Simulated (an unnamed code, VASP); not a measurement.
**One calculation of CuSn2O2, two programs**

```
CELL_PARAMETERS angstrom
3.82017 0.00000 0.00000
0.00000 3.82017 0.00000
0.00000 0.00000 19.36304
ATOMIC_POSITIONS crystal
Sn 0.50000 0.00000 0.20658
Sn 0.00000 0.50000 0.32862
O 0.00000 0.00000 0.26760
O 0.50000 0.50000 0.26760
Cu 0.00000 0.62500 0.48355
```

Alike in both runs: task single point; functional PBE; dispersion D3(BJ); k mesh 7 × 7 × 1; occupations gaussian, width 0.05 eV; collinear spin.

|  | VASP | unnamed code |
| --- | --- | --- |
| version | VASP 6.6.1 | unnamed code |
| potentials or method | VASP PAW PBE potentials, release 64 (Sn_d, O, Cu) | scalar-relativistic, plane waves, PAW |
| plane-wave cutoff (eV) | 520 | 420 |
| valence electrons in the cell | 51 | 59 |

The unnamed code gave:

```
gap on the k mesh at the Fermi level (eV) : none
rms of the force components (eV/Å)        : 0.093
net moment per atom (μB)                  : 0.00
```

Problem. Which values does VASP return?

Solution. gap on the k mesh at the Fermi level (eV): none; rms of the force components (eV/Å): 0.100; net moment per atom (μB): 0.00.

A gap of «none» marks a metal or a gap that the smearing closes. VASP's potentials hold 51 valence electrons a cell and the unnamed code's 59, so a difference there can come from the potentials and not from the codes. The unnamed code's warnings: seeded moment not kept.

Cost of the runs:

|  | VASP | unnamed code |
| --- | --- | --- |
| wall time | not given | 86 s |
| run on | 1 core | 1 thread |
| processor | Intel Xeon 8259CL | Arm Neoverse V1 |
| launch command | `mpirun -np 1 vasp_std > vasp.out` | `dft run input.yaml --threads 1 --pin off --max-ram 3072MiB --backend cpu --events-out ev --progress --plain --runs-dir out` |

Each run was timed once on a shared host, so it is rough. A time includes anything else that the run computed. The unnamed code was a development build. These times show the scale of the cost.
